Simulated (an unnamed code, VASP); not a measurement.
**Rb in VASP and in the unnamed code**

```
Rb
1.0
     4.77985    0.00000    0.00000
    -2.38993    4.13947    0.00000
     0.00000    0.00000   15.78524
Rb
4
Direct
  0.00000 0.00000 0.00000
  0.00000 0.00000 0.50000
  0.33333 0.66667 0.25000
  0.66667 0.33333 0.75000
```

Alike in both runs: functional LDA; k mesh 7 × 7 × 2; occupations fermi-dirac, width 0.1 eV; no spin polarisation.

The unnamed code relaxed the structure, and its values are those at the end. VASP's run is a single point on that final structure, the one shown.

|  | VASP | unnamed code |
| --- | --- | --- |
| version | VASP 6.6.1 | unnamed code |
| potentials or method | VASP PAW LDA potentials, release 64 (Rb_sv) | plane waves (420 eV) with PAW, scalar-relativistic |
| plane-wave cutoff (eV) | 520 | 420 |
| valence electrons in the cell | 36 | 36 |

|  | VASP | unnamed code | unnamed code less VASP |
| --- | --- | --- | --- |
| pressure (GPa) | 0.0 | 0.0 | 0.00 |

The unnamed code warns that its potentials were made for another functional, while VASP's fit it. LDA's correlation is that of Perdew and Zunger in VASP and of Perdew and Wang (1992) in the unnamed code.

Run times:

- unnamed code: 11 s of wall time on 2 threads of an Intel Xeon Platinum 8488C (Sapphire Rapids).

Each run was timed once on a host shared with other jobs, which can slow it. The unnamed code's time covers its whole relaxation, of 5 steps. The unnamed code was a development build. These times show the scale of the cost.
